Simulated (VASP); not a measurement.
# MoSe2 in VASP: notebook

MoSe2 is run at these levels: LDA, PBE+D3(BJ), PBE; tasks: single point.

Everything below comes from runs of VASP 6.6.1. Logs are shortened: lines on timing, memory, paths and dates and some standing lists are left out, and cuts for length are marked.

## (1) The cell of the first run

The cell holds a slab with vacuum, 3 atoms: a = 3.244 Å, b = 3.244 Å, c = 30.475 Å, α = 90.00°, β = 90.00°, γ = 120.00°.

## (2) Single point, LDA

File INCAR:

```
SYSTEM = MoSe2
ALGO = Normal
DIPOL = 0.5 0.5 0.438
EDIFF = 1E-6
ENCUT = 400
GGA_COMPAT = .FALSE.
IDIPOL = 3
ISIF = 2
ISMEAR = 0
LASPH = .TRUE.
LCHARG = .FALSE.
LDIPOL = .TRUE.
LREAL = .FALSE.
LWAVE = .FALSE.
NBANDS = 20
NELM = 120
NELMDL = -8
PREC = Accurate
SIGMA = 0.02
```

File KPOINTS:

```
k-points
0
G
  12 12 1
  0 0 0
```

File POSCAR:

```
MoSe2
1.0
    3.2440575892     -0.0000000003      0.0000000000
   -1.6220287944      2.8094362837      0.0000000000
    0.0000000000      0.0000000000     30.4752706139
Se Mo
2 1
Direct
    0.3333333333      0.6666666667      0.3833215297
    0.3333333333      0.6666666667      0.4919872066
    0.6666666667      0.3333333333      0.4376543682
```

Potentials or basis: VASP PAW LDA potentials, release 64 (Se, Mo_sv).

Run with:

```
cat potpaw_LDA.64/Se/POTCAR potpaw_LDA.64/Mo_sv/POTCAR > POTCAR
mpirun -np 1 vasp_std > vasp.out
```

OUTCAR:

```text
SYSTEM = MoSe2
   EDIFF = 1E-6
   ENCUT = 400
   ISIF = 2
   ISMEAR = 0
   LASPH = .TRUE.
   LREAL = .FALSE.
   NELM = 120
   NELMDL = -8
   PREC = Accurate

 ion  position               nearest neighbor table
   1  0.333  0.667  0.383-   3 2.50   3 2.50   3 2.50
   2  0.333  0.667  0.492-   3 2.50   3 2.50   3 2.50
   3  0.667  0.333  0.438-   2 2.50   2 2.50   2 2.50   1 2.50   1 2.50   1 2.50

  LATTYP: Found a hexagonal cell.
 ALAT       =     3.2440575892
 C/A-ratio  =     9.3941829872

  Lattice vectors:

 A1 = (   3.2440575892,  -0.0000000003,   0.0000000000)
 A2 = (  -1.6220287944,   2.8094362837,   0.0000000000)
 A3 = (   0.0000000000,   0.0000000000,  30.4752706139)

Analysis of symmetry for initial positions (statically):
=====================================================================
 Subroutine PRICEL returns:
 Original cell was already a primitive cell.

 Routine SETGRP: Setting up the symmetry group for a
 hexagonal supercell.

 Subroutine GETGRP returns: Found 12 space group operations
 (whereof  6 operations were pure point group operations)
 out of a pool of 24 trial point group operations.

The static configuration has the point symmetry C_3v.
 The point group associated with its full space group is D_3h.

Analysis of symmetry for dynamics (positions and initial velocities):
=====================================================================
 Subroutine PRICEL returns:
 Original cell was already a primitive cell.

 Routine SETGRP: Setting up the symmetry group for a
 hexagonal supercell.

 Subroutine GETGRP returns: Found 12 space group operations
 (whereof  6 operations were pure point group operations)
 out of a pool of 24 trial point group operations.

The dynamic configuration has the point symmetry C_3v.
 The point group associated with its full space group is D_3h.

 Subroutine INISYM returns: Found 12 space group operations
 (whereof  6 operations are pure point group operations),
 and found     1 'primitive' translations

----------------------------------------------------------------------------------------

                                     Primitive cell

  volume of cell :     277.7508

  direct lattice vectors                    reciprocal lattice vectors
     3.244057589 -0.000000000  0.000000000     0.308255933  0.177971646  0.000000000
    -1.622028794  2.809436284  0.000000000     0.000000000  0.355943292  0.000000000
     0.000000000  0.000000000 30.475270614     0.000000000  0.000000000  0.032813490

  length of vectors
     3.244057589  3.244057589 30.475270614     0.355943292  0.355943292  0.032813490

  position of ions in fractional coordinates (direct lattice)
     0.333333333  0.666666667  0.383321530
     0.333333333  0.666666667  0.491987207
     0.666666667  0.333333333  0.437654368

  ion indices of the primitive-cell ions
   primitive index   ion index
                 1           1
                 2           2
                 3           3

----------------------------------------------------------------------------------------

 KPOINTS: k-points

Automatic generation of k-mesh.
 Grid dimensions read from file:
 generate k-points for:   12   12    1

 Generating k-lattice:

  Cartesian coordinates                     Fractional coordinates (reciprocal lattice)
     0.025687994  0.014830971  0.000000000     0.083333333  0.000000000  0.000000000
     0.000000000  0.029661941  0.000000000    -0.000000000  0.083333333  0.000000000
     0.000000000  0.000000000  0.032813490     0.000000000  0.000000000  1.000000000

  Length of vectors
     0.029661941  0.029661941  0.032813490

  Shift w.r.t. Gamma in fractional coordinates (k-lattice)
     0.000000000  0.000000000  0.000000000

 Subroutine IBZKPT returns following result:
 ===========================================

 Found     19 irreducible k-points:

 Following reciprocal coordinates:
            Coordinates               Weight
  0.000000  0.000000  0.000000      1.000000
  0.083333  0.000000  0.000000      6.000000
  0.166667  0.000000  0.000000      6.000000
  0.250000  0.000000  0.000000      6.000000
  0.333333  0.000000  0.000000      6.000000
  0.416667  0.000000  0.000000      6.000000
[... 11 lines left out ...]
  0.333333  0.250000  0.000000     12.000000
  0.333333  0.333333  0.000000      2.000000
   k-points           NKPTS =     19   k-points in BZ     NKDIM =     19   number of bands    NBANDS=     20
   number of dos      NEDOS =    301   number of ions     NIONS =      3
   total plane-waves  NPLWV = 115200
   dimension x,y,z NGX =    24 NGY =   24 NGZ =  200
   dimension x,y,z NGXF=    48 NGYF=   48 NGZF=  400
   ions per type =               2   1
   NGX,Y,Z   is equivalent  to a cutoff of  12.30, 12.30, 10.91 a.u.
   NGXF,Y,Z  is equivalent  to a cutoff of  24.60, 24.60, 21.82 a.u.
 SYSTEM =  MoSe2
   PREC   = accura    normal or accurate (medium, high low for compatibility)
   ISTART =      0    job   : 0-new  1-cont  2-samecut
   ICHARG =      2    charge: 1-file 2-atom 10-const
   ISPIN  =      1    spin polarized calculation?
   LNONCOLLINEAR =      F non collinear calculations
   LSORBIT =      F    spin-orbit coupling
   LASPH  =      T    aspherical Exc in radial PAW
   ENCUT  =  400.0 eV  29.40 Ry    5.42 a.u.   5.29  5.29 49.70*2*pi/ulx,y,z
   NELM   =    120;   NELMIN=  2; NELMDL= -8     # of ELM steps
   EDIFF  = 0.1E-05   stopping-criterion for ELM
   LREAL  =      F    real-space projection
   EDIFFG = 0.1E-04   stopping-criterion for IOM
   NSW    =      0    number of steps for IOM
   IBRION =     -1    ionic relax: 0-MD 1-quasi-New 2-CG
   NFREE  =      0    steps in history (QN), initial steepest desc. (CG)
   ISIF   =      2    stress and relaxation
   ISYM   =      2    0-nonsym 1-usesym 2-fastsym
   POTIM  = 0.5000    time-step for ionic-motion
   TEBEG  =    0.0;   TEEND  =   0.0 temperature during run
   PSTRESS=    0.0 pullay stress
   NELECT =      26.0000    total number of electrons
   NUPDOWN=      -1.0000    fix difference up-down
   EMIN   =  10.00;   EMAX   =-10.00  energy-range for DOS
   EFERMI =   0.00;   METHOD = LEGACY
   ISMEAR =     0;   SIGMA  =   0.02  broadening in eV -4-tet -1-fermi 0-gaus
   EFERMI_NEDOS =   21; number of points for ismear=-14 and -15
   IALGO  =     38    algorithm
   IMIX   =      4    mixing-type and parameters
     AMIX     =   0.40;   BMIX     =  1.00
     AMIX_MAG =   1.60;   BMIX_MAG =  1.00
  volume/ion in A,a.u.               =      92.58       624.78
  Fermi-wavevector in a.u.,A,eV,Ry     =   0.743329  1.404687  7.517728  0.552537
  Thomas-Fermi vector in A             =   1.838418
   LORBIT       =      0    0 simple, 1 ext, 2 COOP (PROOUT), +10 PAW based schemes
   GGA     = CA    functional components
   LHFCALC =     F    Hartree Fock is set to
   AEXX    =    0.0000 exact exchange contribution
   IVDW    =     0    specifies the selected vdW correction
   LEPSILON=     F    determine dielectric tensor
   LRPA    =     F    only Hartree local field effects (RPA)
 non-spin polarized calculation
 Gauss-broadening in eV      SIGMA  =   0.02
  energy-cutoff  :      400.00
  volume of cell :      277.75
 maximum number of plane-waves:      5079
 NGX is ok and might be reduce to    24
   NGX = 11   NGY = 11   NGZ = 99

 dipolmoment           0.000000      0.000000     -0.000000 electrons x Angstroem

 number of electron      26.0000002 magnetization

 dipolmoment           0.000000      0.000000      0.000000 electrons x Angstroem

 Free energy of the ion-electron system (eV)
  ---------------------------------------------------
  ext. energy  EPLUGINS =         0.00000000
  ---------------------------------------------------
  free energy    TOTEN  =       -22.51006773 eV

  energy without entropy =      -22.51006773  energy(sigma->0) =      -22.51006773

 E-fermi :  -2.9625     XC(G=0):  -2.7196

 val. band max:       -3.0527746925   @ k =   0.3333   0.3333   0.0000
 cond. band min:      -1.4126359872   @ k =   0.3333   0.3333   0.0000
 fundamental gap:      1.6401387054
 Fermi energy:        -2.9625001021

 k-point     1 :       0.0000    0.0000    0.0000
  band No.  band energies     occupation
      1     -63.4347      2.00000
      2     -37.8369      2.00000
      3     -37.5878      2.00000
      4     -37.5878      2.00000
      5     -17.5036      2.00000
      6     -16.4203      2.00000
[... 12 lines left out ...]
     19       2.1283      0.00000
     20       2.5528      0.00000

 k-point     2 :       0.0833    0.0000    0.0000
  band No.  band energies     occupation
      1     -63.4326      2.00000
      2     -37.8323      2.00000
      3     -37.6099      2.00000
      4     -37.5930      2.00000
      5     -17.4006      2.00000
      6     -16.3654      2.00000
[... 12 lines left out ...]
     19       2.2671      0.00000
     20       2.6966      0.00000

 k-point     3 :       0.1667    0.0000    0.0000
  band No.  band energies     occupation
      1     -63.4270      2.00000
      2     -37.8197      2.00000
      3     -37.6690      2.00000
      4     -37.6065      2.00000
      5     -17.1055      2.00000
      6     -16.2082      2.00000
[... 12 lines left out ...]
     19       2.6619      0.00000
     20       3.0971      0.00000

 k-point     4 :       0.2500    0.0000    0.0000
  band No.  band energies     occupation
      1     -63.4193      2.00000
      2     -37.8024      2.00000
      3     -37.7485      2.00000
      4     -37.6249      2.00000
      5     -16.6618      2.00000
      6     -15.9735      2.00000
[... 314 lines left out ...]
 k-point    18 :       0.3333    0.2500    0.0000
  band No.  band energies     occupation
      1     -63.4011      2.00000
      2     -37.8507      2.00000
      3     -37.7616      2.00000
      4     -37.7526      2.00000
      5     -15.3381      2.00000
      6     -15.2686      2.00000
[... 12 lines left out ...]
     19       4.6161      0.00000
     20       5.5709      0.00000

 k-point    19 :       0.3333    0.3333    0.0000
  band No.  band energies     occupation
      1     -63.4001      2.00000
      2     -37.8275      2.00000
      3     -37.7889      2.00000
      4     -37.7592      2.00000
      5     -15.2520      2.00000
      6     -15.2177      2.00000
[... 12 lines left out ...]
     19       3.8011      0.00000
     20       5.9009      0.00000

------------------------ aborting loop because EDIFF is reached ----------------------------------------

 vacuum level on the upper side and lower side of the slab       (xc-potential included)        -0.007        -0.007

  FORCE on cell =-STRESS in cart. coord.  units (eV):
  Direction    XX          YY          ZZ          XY          YZ          ZX
  --------------------------------------------------------------------------------------
  -------------------------------------------------------------------------------------
  Total        0.1106771      0.1106771      0.1729109     -0.0000000      0.0000000     -0.0000000
  in kB        0.6384295      0.6384295      0.9974190     -0.0000000      0.0000000     -0.0000000
  external PRESSURE =       0.7580926 kB  Pullay stress =       0.0000000 kB

 VOLUME and BASIS-vectors are now :
 -----------------------------------------------------------------------------
  energy-cutoff  :      400.00
  volume of cell :      277.75
      direct lattice vectors                 reciprocal lattice vectors
     3.244057589 -0.000000000  0.000000000     0.308255933  0.177971646  0.000000000
    -1.622028794  2.809436284  0.000000000     0.000000000  0.355943292  0.000000000
     0.000000000  0.000000000 30.475270614     0.000000000  0.000000000  0.032813490

 POSITION                                       TOTAL-FORCE (eV/Angst)
 -----------------------------------------------------------------------------------
     -0.00000      1.87296     11.68183        -0.000000      0.000000     -0.081175
     -0.00000      1.87296     14.99344         0.000000      0.000000      0.081175
      1.62203      0.93648     13.33764         0.000000      0.000000     -0.000000
 -----------------------------------------------------------------------------------
    total drift:                               -0.000000     -0.000000      0.000007

  FREE ENERGIE OF THE ION-ELECTRON SYSTEM (eV)
  ---------------------------------------------------
  free  energy   TOTEN  =       -22.5100677290 eV

  energy  without entropy=      -22.5100677290  energy(sigma->0) =      -22.51006773

 vacuum level on the upper side and lower side of the slab         2.523         2.523
```

Wall time 3 min (1 thread of Intel Xeon 8481C, shared host); peak memory 0.28 GiB.

Results:

| Item | Value |
| --- | --- |
| Free energy | -22.5101 eV |
| Largest force | 0.081 eV/Å |
| Band gap on the k mesh | 1.64 eV |

Forces in eV/Å, atoms in the order of the input:
```
Se   0.000  0.000 -0.081
Se   0.000  0.000  0.081
Mo   0.000  0.000  0.000
```

Levels at points of the mesh, in eV from the valence-band top:
| k point | band 10 | band 11 | band 12 | band 13 | band 14 | band 15 | band 16 | band 17 |
| --- | --- | --- | --- | --- | --- | --- | --- | --- |
| (0.00, 0.00, 0.00) | -1.97 | -1.11 | -1.11 | -0.37 | 3.08 | 3.08 | 3.36 | 3.36 |
| (0.50, 0.00, 0.00) | -2.83 | -1.95 | -0.72 | -0.54 | 2.09 | 2.49 | 3.67 | 4.29 |

## (3) Single point, PBE+D3(BJ)

This run uses another cell than the first one.

File INCAR:

```
SYSTEM = MoSe2
PREC = Accurate
ENCUT = 400
EDIFF = 1E-6
ISMEAR = 0
SIGMA = 0.02
LREAL = .False.
LASPH = .True.
NELM = 120
ALGO = Normal
ISIF = 2
LWAVE = .False.
LCHARG = .False.
LDIPOL = .True.
IDIPOL = 3
DIPOL = 0.5 0.5 0.438
GGA = PE
IVDW = 12
NBANDS = 20
GGA_COMPAT = .False.
NELMDL = -8
```

File KPOINTS:

```
Automatic mesh
0
Gamma
  12 12 1
  0 0 0
```

File POSCAR:

```
MoSe2
1.0
    3.2821327963     -0.0000000003      0.0000000000
   -1.6410663979      2.8424103803      0.0000000000
    0.0000000000      0.0000000000     30.4752706139
Se Mo
2 1
Direct
    0.3333333333      0.6666666667      0.3826938542
    0.3333333333      0.6666666667      0.4926148821
    0.6666666667      0.3333333333      0.4376543682
```

Potentials or basis: VASP PAW PBE potentials, release 64 (Se, Mo_sv).

Run with:

```
cat potpaw_PBE.64/Se/POTCAR potpaw_PBE.64/Mo_sv/POTCAR > POTCAR
mpirun -np 1 vasp_std > vasp.out
```

OUTCAR:

```text
SYSTEM = MoSe2
   PREC = Accurate
   ENCUT = 400
   EDIFF = 1E-6
   ISMEAR = 0
   LREAL = .False.
   LASPH = .True.
   NELM = 120
   ISIF = 2
   GGA = PE
   IVDW = 12
   NELMDL = -8
 IVDW          = 12

 ion  position               nearest neighbor table
   1  0.333  0.667  0.383-   3 2.53   3 2.53   3 2.53
   2  0.333  0.667  0.493-   3 2.53   3 2.53   3 2.53
   3  0.667  0.333  0.438-   2 2.53   2 2.53   2 2.53   1 2.53   1 2.53   1 2.53

  LATTYP: Found a hexagonal cell.
 ALAT       =     3.2821327963
 C/A-ratio  =     9.2852034044

  Lattice vectors:

 A1 = (   3.2821327963,  -0.0000000003,   0.0000000000)
 A2 = (  -1.6410663979,   2.8424103803,   0.0000000000)
 A3 = (   0.0000000000,   0.0000000000,  30.4752706139)

Analysis of symmetry for initial positions (statically):
=====================================================================
 Subroutine PRICEL returns:
 Original cell was already a primitive cell.

 Routine SETGRP: Setting up the symmetry group for a
 hexagonal supercell.

 Subroutine GETGRP returns: Found 12 space group operations
 (whereof  6 operations were pure point group operations)
 out of a pool of 24 trial point group operations.

The static configuration has the point symmetry C_3v.
 The point group associated with its full space group is D_3h.

Analysis of symmetry for dynamics (positions and initial velocities):
=====================================================================
 Subroutine PRICEL returns:
 Original cell was already a primitive cell.

 Routine SETGRP: Setting up the symmetry group for a
 hexagonal supercell.

 Subroutine GETGRP returns: Found 12 space group operations
 (whereof  6 operations were pure point group operations)
 out of a pool of 24 trial point group operations.

The dynamic configuration has the point symmetry C_3v.
 The point group associated with its full space group is D_3h.

 Subroutine INISYM returns: Found 12 space group operations
 (whereof  6 operations are pure point group operations),
 and found     1 'primitive' translations
[... 116 lines left out ...]
   GGA     = PE    functional components
   LHFCALC =     F    Hartree Fock is set to
   AEXX    =    0.0000 exact exchange contribution
   IVDW    =    12    specifies the selected vdW correction
   LEPSILON=     F    determine dielectric tensor
   LRPA    =     F    only Hartree local field effects (RPA)
 non-spin polarized calculation
 Gauss-broadening in eV      SIGMA  =   0.02
  energy-cutoff  :      400.00
  volume of cell :      284.31
 maximum number of plane-waves:      5235
 NGX is ok and might be reduce to    24
   NGX = 11   NGY = 11   NGZ = 99

 dipolmoment           0.000000      0.000000     -0.000001 electrons x Angstroem

 number of electron      26.0000001 magnetization

 dipolmoment           0.000000      0.000000      0.000001 electrons x Angstroem

 Free energy of the ion-electron system (eV)
  ---------------------------------------------------
  ext. energy  EPLUGINS =         0.00000000
  ---------------------------------------------------
  free energy    TOTEN  =       -19.97407699 eV

  energy without entropy =      -19.97407699  energy(sigma->0) =      -19.97407699

 E-fermi :  -2.6617     XC(G=0):  -2.6513

 val. band max:       -2.8657276737   @ k =   0.3333   0.3333   0.0000
 cond. band min:      -1.3099662084   @ k =   0.3333   0.3333   0.0000
 fundamental gap:      1.5557614653
 Fermi energy:        -2.6616765039

 k-point     1 :       0.0000    0.0000    0.0000
  band No.  band energies     occupation
      1     -63.6754      2.00000
      2     -37.8468      2.00000
      3     -37.6497      2.00000
      4     -37.6497      2.00000
      5     -17.1526      2.00000
      6     -16.1478      2.00000
[... 426 lines left out ...]
     19       3.9421      0.00000
     20       6.0612      0.00000

------------------------ aborting loop because EDIFF is reached ----------------------------------------

 vacuum level on the upper side and lower side of the slab       (xc-potential included)        -0.007        -0.007

 Edisp (eV)   -1.04210

 E8    (eV) :    -0.4791

  FORCE on cell =-STRESS in cart. coord.  units (eV):
  Direction    XX          YY          ZZ          XY          YZ          ZX
  --------------------------------------------------------------------------------------
  -------------------------------------------------------------------------------------
  Total      -0.01918    -0.01918     0.01297     0.00000     0.00000     0.00000
  in kB      -0.10810    -0.10810     0.07311     0.00000     0.00000     0.00000
  external pressure =       -0.05 kB  Pullay stress =        0.00 kB

 VOLUME and BASIS-vectors are now :
 -----------------------------------------------------------------------------
  energy-cutoff  :      400.00
  volume of cell :      284.31
      direct lattice vectors                 reciprocal lattice vectors
     3.282132796 -0.000000000  0.000000000     0.304679933  0.175907041  0.000000000
    -1.641066398  2.842410380  0.000000000     0.000000000  0.351814083  0.000000000
     0.000000000  0.000000000 30.475270614     0.000000000  0.000000000  0.032813490

 POSITION                                       TOTAL-FORCE (eV/Angst)
 -----------------------------------------------------------------------------------
      0.00000      1.89494     11.66270         0.000000     -0.000000     -0.040904
      0.00000      1.89494     15.01257         0.000000     -0.000000      0.040904
      1.64107      0.94747     13.33764        -0.000000      0.000000     -0.000000
 -----------------------------------------------------------------------------------
    total drift:                               -0.000000      0.000000      0.000027

  FREE ENERGIE OF THE ION-ELECTRON SYSTEM (eV)
  ---------------------------------------------------
  free  energy   TOTEN  =       -21.0161749335 eV

  energy  without entropy=      -21.0161749335  energy(sigma->0) =      -21.01617493

 vacuum level on the upper side and lower side of the slab         2.409         2.409
```

Run time: 2.7 min. Hardware: 1 thread of Intel Xeon 8481C, shared host; peak memory 0.35 GiB.

What came out:

| Property | Result |
| --- | --- |
| Free energy | -21.0162 eV |
| Largest force | 0.041 eV/Å |
| Band gap on the k mesh | 1.56 eV |
| Dispersion energy per atom | -0.347 eV |

Forces on the atoms (eV/Å):
```
Se   0.000  0.000 -0.041
Se   0.000  0.000  0.041
Mo   0.000  0.000  0.000
```

[end of part 1 of 2]
